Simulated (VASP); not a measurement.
Wanted: the native input for a VASP 6.6.1 run.

```yaml
Task: single point
Functional: PBE
Potentials_or_basis: VASP PAW PBE potentials, release 64 (Si, C)
Cutoff: 600 eV
k_mesh: 12 × 12 × 6
Occupations: gaussian, width 0.05 eV
Spin: no spin polarisation
Dipole_correction: no
Further_INCAR_settings: ALGO = Normal; EDIFF = 1e-06; NBANDS = 16
```

The structure of SiC lies in POSCAR:

```
SiC
1.0
    3.0759982064      0.0000000000      0.0000000000
   -1.5379991032      2.6638925888      0.0000000000
    0.0000000000      0.0000000000      5.0480000000
Si C
2 2
Direct
    0.3333333333      0.6666666667      0.0000000000
    0.6666666667      0.3333333333      0.5000000000
    0.3333333333      0.6666666667      0.3850000000
    0.6666666667      0.3333333333      0.8850000000
```

One way to write it, as run:

INCAR

```
PREC = Accurate
ENCUT = 600
EDIFF = 1E-6
ISMEAR = 0
SIGMA = 0.05
LREAL = F
LASPH = T
NELM = 120
ALGO = Normal
ISIF = 2
LWAVE = F
LCHARG = F
GGA = PE
NBANDS = 16
GGA_COMPAT = F
```

KPOINTS

```
Automatic mesh
0
Gamma
  12 12 6
```

Potentials or basis: VASP PAW PBE potentials, release 64 (Si, C).

Command:

```bash
$ cat potpaw_PBE.64/Si/POTCAR potpaw_PBE.64/C/POTCAR > POTCAR
$ mpirun -np 1 vasp_std > vasp.out
```

Results of the run:

```
Pressure               : 3.5 GPa
Largest force          : 0.753 eV/Å
Band gap on the k mesh : 2.32 eV (least direct gap 4.08 eV)
```

Caveat: the cell stands under pressure.

Run time: 32 s on 1 thread of Intel Xeon 8481C, on a shared host, peak memory 0.2 GiB.
